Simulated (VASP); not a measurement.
WC, 2 atoms in the cell. It takes space group P-6m2 (No. 187, hexagonal). Conventional cell: a = 2.898 Å, b = 2.898 Å, c = 2.941 Å, α = 90.00°, β = 90.00°, γ = 120.00°. Within 3.0 Å of W (site symmetry -6m2) lie 6 C at 2.23 Å and 8 W at 2.90 to 2.94 Å. C (site symmetry -6m2) has 6 W at 2.23 Å and 8 C at 2.90 to 2.94 Å within 3.0 Å.  This cell differs from its parent crystal: strain +0.000 along x and y, +0.040 along z.

| Property | Result |
| --- | --- |
| Program | VASP 6.6.1 |
| Task | single point |
| Functional | PBEsol |
| Potentials or basis | VASP PAW PBE potentials, release 64 (W_sv, C_h) |
| Cutoff | 1300 eV |
| k mesh | 24 × 24 × 22 |
| Occupations | gaussian, width 0.15 eV |
| Spin | no spin polarisation |
| Dipole correction | no |
| Further INCAR settings | ALGO = Normal; EDIFF = 1e-06; NBANDS = 16 |

Potentials or basis: VASP PAW PBE potentials, release 64 (W_sv, C_h).

The run is started by

```sh
$ cat potpaw_PBE.64/W_sv/POTCAR potpaw_PBE.64/C_h/POTCAR > POTCAR
$ mpirun -np 1 vasp_std > vasp.out
```

Hardware: 1 thread of Intel(R) Xeon(R) 6975P-C (Granite Rapids), on a shared host.

How long does it take, and how much memory?

Wall time 5.5 min on 1 thread of Intel(R) Xeon(R) 6975P-C (Granite Rapids), with other jobs on the host, peak memory 1 GiB. Counts: scf iterations 12, k points 732.
